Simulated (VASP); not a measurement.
# BP in VASP: single point with LDA

Aim: the single point of BP with LDA.

Everything below comes from runs of VASP 6.6.1. Logs are shortened: lines on timing, memory, paths and dates and some standing lists are left out, and cuts for length are marked.

## 1. The cell of the first run

The cell holds a slab with vacuum, 2 atoms: a = 3.226 Å, b = 3.226 Å, c = 21.120 Å, α = 90.00°, β = 90.00°, γ = 120.00°.

## 2. Single point, LDA

INCAR reads:

```
  ALGO = Normal
  DIPOL = 0.5 0.5 0.647
  EDIFF = 1E-6
  ENCUT = 420
  GGA = CA
  GGA_COMPAT = F
  IDIPOL = 3
  ISIF = 2
  ISMEAR = 0
  LASPH = T
  LCHARG = F
  LDIPOL = T
  LREAL = F
  LWAVE = F
  NBANDS = 11
  NELM = 120
  NELMDL = -8
  PREC = Accurate
  SIGMA = 0.04
```

KPOINTS reads:

```
k-points
0
Gamma
  12 12 1
```

POSCAR reads:

```
BP
1.0
    3.2262461612      0.0000000000      0.0000000000
   -1.6131230806      2.7940111345      0.0000000000
    0.0000000000      0.0000000000     21.1200000000
B P
1 1
Direct
    0.3333333333      0.6666666667      0.6472989057
    0.0000000000      0.0000000000      0.6459739831
```

Potentials or basis: VASP PAW LDA potentials, release 64 (B, P).

Started as:

```console
$ cat potpaw_LDA.64/B/POTCAR potpaw_LDA.64/P/POTCAR > POTCAR
$ mpirun -np 1 vasp_std > vasp.out
```

OUTCAR:

```text
EDIFF = 1E-6
   ENCUT = 420
   GGA = CA
   ISIF = 2
   ISMEAR = 0
   LASPH = T
   LREAL = F
   NELM = 120
   NELMDL = -8
   PREC = Accurate

 ion  position               nearest neighbor table
   1  0.333  0.667  0.647-   2 1.86   2 1.86   2 1.86
   2  0.000  0.000  0.646-   1 1.86   1 1.86   1 1.86

  LATTYP: Found a hexagonal cell.
 ALAT       =     3.2262461612
 C/A-ratio  =     6.5463076730

  Lattice vectors:

 A1 = (   3.2262461612,   0.0000000000,   0.0000000000)
 A2 = (  -1.6131230806,   2.7940111345,   0.0000000000)
 A3 = (   0.0000000000,   0.0000000000,  21.1200000000)

Analysis of symmetry for initial positions (statically):
=====================================================================
 Subroutine PRICEL returns:
 Original cell was already a primitive cell.

 Routine SETGRP: Setting up the symmetry group for a
 hexagonal supercell.

 Subroutine GETGRP returns: Found  6 space group operations
 (whereof  6 operations were pure point group operations)
 out of a pool of 24 trial point group operations.

The static configuration has the point symmetry C_3v.

Analysis of symmetry for dynamics (positions and initial velocities):
=====================================================================
 Subroutine PRICEL returns:
 Original cell was already a primitive cell.

 Routine SETGRP: Setting up the symmetry group for a
 hexagonal supercell.

 Subroutine GETGRP returns: Found  6 space group operations
 (whereof  6 operations were pure point group operations)
 out of a pool of 24 trial point group operations.

The dynamic configuration has the point symmetry C_3v.

 Subroutine INISYM returns: Found  6 space group operations
 (whereof  6 operations are pure point group operations),
 and found     1 'primitive' translations

----------------------------------------------------------------------------------------

                                     Primitive cell

  volume of cell :     190.3792

  direct lattice vectors                    reciprocal lattice vectors
     3.226246161  0.000000000  0.000000000     0.309957750  0.178954190  0.000000000
    -1.613123081  2.794011134  0.000000000     0.000000000  0.357908380  0.000000000
     0.000000000  0.000000000 21.120000000     0.000000000  0.000000000  0.047348485

  length of vectors
     3.226246161  3.226246161 21.120000000     0.357908380  0.357908380  0.047348485

  position of ions in fractional coordinates (direct lattice)
     0.333333333  0.666666667  0.647298906
     0.000000000  0.000000000  0.645973983

  ion indices of the primitive-cell ions
   primitive index   ion index
                 1           1
                 2           2

----------------------------------------------------------------------------------------

 KPOINTS: k-points

Automatic generation of k-mesh.
 Grid dimensions read from file:
 generate k-points for:   12   12    1

 Generating k-lattice:

  Cartesian coordinates                     Fractional coordinates (reciprocal lattice)
     0.025829812  0.014912849  0.000000000     0.083333333  0.000000000  0.000000000
     0.000000000  0.029825698  0.000000000     0.000000000  0.083333333  0.000000000
     0.000000000  0.000000000  0.047348485     0.000000000  0.000000000  1.000000000

  Length of vectors
     0.029825698  0.029825698  0.047348485

  Shift w.r.t. Gamma in fractional coordinates (k-lattice)
     0.000000000  0.000000000  0.000000000

 Subroutine IBZKPT returns following result:
 ===========================================

 Found     19 irreducible k-points:

 Following reciprocal coordinates:
            Coordinates               Weight
  0.000000  0.000000  0.000000      1.000000
  0.083333 -0.000000  0.000000      6.000000
  0.166667  0.000000  0.000000      6.000000
  0.250000 -0.000000  0.000000      6.000000
  0.333333 -0.000000  0.000000      6.000000
  0.416667 -0.000000  0.000000      6.000000
[... 11 lines left out ...]
  0.333333  0.250000  0.000000     12.000000
  0.333333  0.333333  0.000000      2.000000
   k-points           NKPTS =     19   k-points in BZ     NKDIM =     19   number of bands    NBANDS=     11
   number of dos      NEDOS =    301   number of ions     NIONS =      2
   total plane-waves  NPLWV =  82944
   dimension x,y,z NGX =    24 NGY =   24 NGZ =  144
   dimension x,y,z NGXF=    48 NGYF=   48 NGZF=  288
   ions per type =               1   1
   NGX,Y,Z   is equivalent  to a cutoff of  12.37, 12.37, 11.33 a.u.
   NGXF,Y,Z  is equivalent  to a cutoff of  24.73, 24.73, 22.67 a.u.
 SYSTEM =  unknown system
   PREC   = accura    normal or accurate (medium, high low for compatibility)
   ISTART =      0    job   : 0-new  1-cont  2-samecut
   ICHARG =      2    charge: 1-file 2-atom 10-const
   ISPIN  =      1    spin polarized calculation?
   LNONCOLLINEAR =      F non collinear calculations
   LSORBIT =      F    spin-orbit coupling
   LASPH  =      T    aspherical Exc in radial PAW
   ENCUT  =  420.0 eV  30.87 Ry    5.56 a.u.   5.39  5.39 35.29*2*pi/ulx,y,z
   NELM   =    120;   NELMIN=  2; NELMDL= -8     # of ELM steps
   EDIFF  = 0.1E-05   stopping-criterion for ELM
   LREAL  =      F    real-space projection
   EDIFFG = 0.1E-04   stopping-criterion for IOM
   NSW    =      0    number of steps for IOM
   IBRION =     -1    ionic relax: 0-MD 1-quasi-New 2-CG
   NFREE  =      0    steps in history (QN), initial steepest desc. (CG)
   ISIF   =      2    stress and relaxation
   ISYM   =      2    0-nonsym 1-usesym 2-fastsym
   POTIM  = 0.5000    time-step for ionic-motion
   TEBEG  =    0.0;   TEEND  =   0.0 temperature during run
   PSTRESS=    0.0 pullay stress
   NELECT =       8.0000    total number of electrons
   NUPDOWN=      -1.0000    fix difference up-down
   EMIN   =  10.00;   EMAX   =-10.00  energy-range for DOS
   EFERMI =   0.00;   METHOD = LEGACY
   ISMEAR =     0;   SIGMA  =   0.04  broadening in eV -4-tet -1-fermi 0-gaus
   EFERMI_NEDOS =   21; number of points for ismear=-14 and -15
   IALGO  =     38    algorithm
   IMIX   =      4    mixing-type and parameters
     AMIX     =   0.40;   BMIX     =  1.00
     AMIX_MAG =   1.60;   BMIX_MAG =  1.00
  volume/ion in A,a.u.               =      95.19       642.37
  Fermi-wavevector in a.u.,A,eV,Ry     =   0.569156  1.075550  4.407458  0.323939
  Thomas-Fermi vector in A             =   1.608680
   LORBIT       =      0    0 simple, 1 ext, 2 COOP (PROOUT), +10 PAW based schemes
   GGA     = CA    functional components
   LHFCALC =     F    Hartree Fock is set to
   AEXX    =    0.0000 exact exchange contribution
   IVDW    =     0    specifies the selected vdW correction
   LEPSILON=     F    determine dielectric tensor
   LRPA    =     F    only Hartree local field effects (RPA)
 non-spin polarized calculation
 Gauss-broadening in eV      SIGMA  =   0.04
  energy-cutoff  :      420.00
  volume of cell :      190.38
 maximum number of plane-waves:      3791
 NGX is ok and might be reduce to    24
   NGX = 11   NGY = 11   NGZ = 71

 dipolmoment           0.000000      0.000000     -0.000000 electrons x Angstroem

 number of electron       7.9999999 magnetization

 dipolmoment           0.000000      0.000000      0.000703 electrons x Angstroem

 Free energy of the ion-electron system (eV)
  ---------------------------------------------------
  ext. energy  EPLUGINS =         0.00000000
  ---------------------------------------------------
  free energy    TOTEN  =       -13.32772792 eV

  energy without entropy =      -13.32772792  energy(sigma->0) =      -13.32772792

 E-fermi :  -3.6365     XC(G=0):  -2.0891

 val. band max:       -3.8095803264   @ k =   0.3333   0.3333   0.0000
 cond. band min:      -2.9468429636   @ k =   0.3333   0.3333   0.0000
 fundamental gap:      0.8627373628
 Fermi energy:        -3.6365279668

 k-point     1 :       0.0000    0.0000    0.0000
  band No.  band energies     occupation
      1     -17.3493      2.00000
      2      -7.9288      2.00000
      3      -5.4725      2.00000
      4      -5.4725      2.00000
      5      -0.0161      0.00000
      6       0.7765      0.00000
      7       0.7765      0.00000
      8       1.3173      0.00000
      9       1.5571      0.00000
     10       1.7367      0.00000
     11       2.4758      0.00000

 k-point     2 :       0.0833   -0.0000    0.0000
  band No.  band energies     occupation
      1     -17.2453      2.00000
      2      -7.8152      2.00000
      3      -5.9987      2.00000
      4      -5.6737      2.00000
      5       0.0975      0.00000
      6       0.5794      0.00000
      7       1.2006      0.00000
      8       1.4473      0.00000
      9       1.7131      0.00000
     10       2.2353      0.00000
     11       2.6065      0.00000

 k-point     3 :       0.1667    0.0000    0.0000
  band No.  band energies     occupation
      1     -16.9364      2.00000
      2      -7.4771      2.00000
      3      -7.2394      2.00000
      4      -6.1389      2.00000
      5       0.0814      0.00000
      6       0.5485      0.00000
      7       1.8326      0.00000
      8       2.1173      0.00000
      9       2.3288      0.00000
     10       2.7781      0.00000
     11       3.0199      0.00000
[... 197 lines left out ...]
 k-point    18 :       0.3333    0.2500    0.0000
  band No.  band energies     occupation
      1     -14.2444      2.00000
      2     -11.5174      2.00000
      3      -9.6130      2.00000
      4      -4.3030      2.00000
      5      -2.4947      0.00000
      6       2.5319      0.00000
      7       2.7872      0.00000
      8       4.1111      0.00000
      9       5.1800      0.00000
     10       6.3126      0.00000
     11       6.5069      0.00000

 k-point    19 :       0.3333    0.3333    0.0000
  band No.  band energies     occupation
      1     -14.0013      2.00000
      2     -11.5697      2.00000
      3     -10.0441      2.00000
      4      -3.8096      2.00000
      5      -2.9468      0.00000
      6       2.4263      0.00000
      7       3.3791      0.00000
      8       4.4718      0.00000
      9       5.6321      0.00000
     10       6.7777      0.00000
     11       6.8586      0.00000

------------------------ aborting loop because EDIFF is reached ----------------------------------------

 vacuum level on the upper side and lower side of the slab       (xc-potential included)        -0.159        -0.171

  FORCE on cell =-STRESS in cart. coord.  units (eV):
  Direction    XX          YY          ZZ          XY          YZ          ZX
  --------------------------------------------------------------------------------------
  -------------------------------------------------------------------------------------
  Total       -1.5422943     -1.5422943     -0.0065777      0.0000000      0.0000000      0.0000000
  in kB      -12.9795099    -12.9795099     -0.0553561      0.0000000      0.0000000      0.0000000
  external PRESSURE =      -8.6714586 kB  Pullay stress =       0.0000000 kB

 VOLUME and BASIS-vectors are now :
 -----------------------------------------------------------------------------
  energy-cutoff  :      420.00
  volume of cell :      190.38
      direct lattice vectors                 reciprocal lattice vectors
     3.226246161  0.000000000  0.000000000     0.309957750  0.178954190  0.000000000
    -1.613123081  2.794011134  0.000000000     0.000000000  0.357908380  0.000000000
     0.000000000  0.000000000 21.120000000     0.000000000  0.000000000  0.047348485

 POSITION                                       TOTAL-FORCE (eV/Angst)
 -----------------------------------------------------------------------------------
     -0.00000      1.86267     13.67095        -0.000000      0.000000     -0.090105
      0.00000      0.00000     13.64297         0.000000     -0.000000      0.090105
 -----------------------------------------------------------------------------------
    total drift:                                0.000000      0.000000      0.000030

  FREE ENERGIE OF THE ION-ELECTRON SYSTEM (eV)
  ---------------------------------------------------
  free  energy   TOTEN  =       -13.3277279176 eV

  energy  without entropy=      -13.3277279176  energy(sigma->0) =      -13.32772792

 vacuum level on the upper side and lower side of the slab         1.397         1.383
```

It took 49 s on 1 thread of Intel Xeon Platinum 8488C (Sapphire Rapids), shared host; peak memory 0.21 GiB.

What came out:

```
Free energy            : -13.3277 eV
Largest force          : 0.090 eV/Å
Band gap on the k mesh : 0.86 eV
```

Forces in eV/Å, atoms in the order of the input:
```
B    0.000  0.000 -0.090
P    0.000  0.000  0.090
```

Levels at points of the mesh, in eV from the valence-band top:
```csv
k point,band 1,band 2,band 3,band 4,band 5,band 6,band 7,band 8
"(0.00, 0.00, 0.00)",-13.54,-4.12,-1.66,-1.66,3.79,4.59,4.59,5.13
"(0.50, 0.00, 0.00)",-10.81,-8.21,-3.62,-1.05,1.42,2.77,7.78,8.75
```
